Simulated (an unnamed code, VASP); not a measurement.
## Two plane-wave programs on CdF2

```xyz
3
Lattice="3.5042 0.0000 0.0000 -1.7521 3.0347 0.0000 0.0000 0.0000 28.2548" Properties=species:S:1:pos:R:3 pbc="T T T"
Cd    0.0000    0.0000    9.0000
F     0.0000    2.0231    9.9786
F     1.7521    1.0116    8.0214
```

Alike in both runs: task single point; functional PBE; k mesh 12 × 12 × 1; no spin polarisation.

|  | VASP | unnamed code |
| --- | --- | --- |
| version | VASP 6.6.1 | unnamed code |
| potentials or method | VASP PAW PBE potentials, release 64 (Cd_sv_GW, F) | plane waves, PAW |
| plane-wave cutoff (eV) | 520 | 420 |
| occupations | gaussian, width 0.01 eV | fixed |
| valence electrons in the cell | 34 | 34 |

The unnamed code gave:

```
gap on the k mesh at the Fermi level (eV) : 3.94
rms of the force components (eV/Å)        : 0.138
```

Q: Which values does VASP return?

A: gap on the k mesh at the Fermi level (eV): 3.93; rms of the force components (eV/Å): 0.141.

Atom by atom the forces differ by 0.003 eV/Å (rms over components).

How long it took:

|  | VASP | unnamed code |
| --- | --- | --- |
| wall time | not given | 4.7 s |
| run on | 1 core | 2 threads |
| processor | Intel Xeon Platinum 8259CL (Skylake/Cascade Lake) | Arm Neoverse V1 |
| launch command | `mpirun -np 1 vasp_std > vasp.out` | `dft run input.yaml --threads 2 --pin off --max-ram 2764MiB --backend cpu --events-out ev --progress --plain --runs-dir out` |

Each time is that of a single run on a host shared with other jobs, which can slow it. A run may also have computed things that aren't shown. The unnamed code was a development build. These times show the scale of the cost.
